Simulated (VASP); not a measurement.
# Ca: relaxation of the atoms with PBEsol

System: Ca, a slab with vacuum.

```
CELL_PARAMETERS angstrom
3.85702 0.00000 0.00000
-1.92851 3.34028 0.00000
0.00000 0.00000 27.59697
ATOMIC_POSITIONS crystal
Ca 0.66667 0.33333 0.27177
Ca 0.33333 0.66667 0.38588
Ca 0.00000 0.00000 0.50000
Ca 0.66667 0.33333 0.61412
Ca 0.33333 0.66667 0.72823
```

```json
{
 "Program": "VASP 6.6.1",
 "Task": "relaxation of the atoms",
 "Functional": "PBEsol",
 "Potentials or basis": "VASP PAW PBE potentials, release 64 (Ca_sv)",
 "Cutoff": "520 eV",
 "k mesh": "9 × 9 × 1",
 "Occupations": "gaussian, width 0.1 eV",
 "Spin": "no spin polarisation",
 "Dipole correction": "yes",
 "Further INCAR settings": "ALGO = Normal; EDIFF = 1e-07; IBRION = 2; EDIFFG = -0.02; NSW = 80"
}
```

The energy gained by relaxing is 0.9 meV/atom. The ionic steps are 5, the largest force after relaxing is 0.017 eV/Å and the band gap on the k mesh is zero (bands 25 and 26 overlap by 0.21 eV).

Forces on the atoms (eV/Å):
```
Ca   0.000  0.000  0.017
Ca   0.000  0.000  0.017
Ca   0.000  0.000  0.000
Ca   0.000  0.000 -0.017
Ca   0.000  0.000 -0.017
```

The path:
| step | energy change (eV) | largest force (eV/Å) | pressure (GPa) |
| --- | --- | --- | --- |
| 1 | 0.0000 | 0.0697 | -0.05 |
| 2 | -0.0008 | 0.0644 | -0.05 |
| 3 | -0.0028 | 0.0480 | -0.03 |
| 4 | -0.0042 | 0.0232 | -0.01 |
| 5 | -0.0043 | 0.0173 | -0.01 |

Final structure:
```xyz
5
Lattice="3.8570 0.0000 0.0000 -1.9285 3.3403 0.0000 0.0000 0.0000 27.5970" Properties=species:S:1:pos:R:3 pbc="T T T"
Ca    1.9285    1.1134    7.5314
Ca    0.0000    2.2268   10.6193
Ca    0.0000    0.0000   13.7985
Ca    1.9285    1.1134   16.9777
Ca    0.0000    2.2268   20.0655
```

Levels at points of the mesh, in eV from the Fermi level:
```tsv
k point	band 21	band 22	band 23	band 24	band 25	band 26	band 27	band 28	band 29	band 30
(0.00, 0.00, 0.00)	-4.02	-3.69	-3.09	-2.31	-1.53	-0.11	0.27	0.69	1.21	1.77
```

It took 18 min on 1 thread of AMD EPYC (Zen 3), on a shared host, peak memory 0.48 GiB.

Caveat: the PAW data sets were made with another functional, which shifts forces and pressure a little.
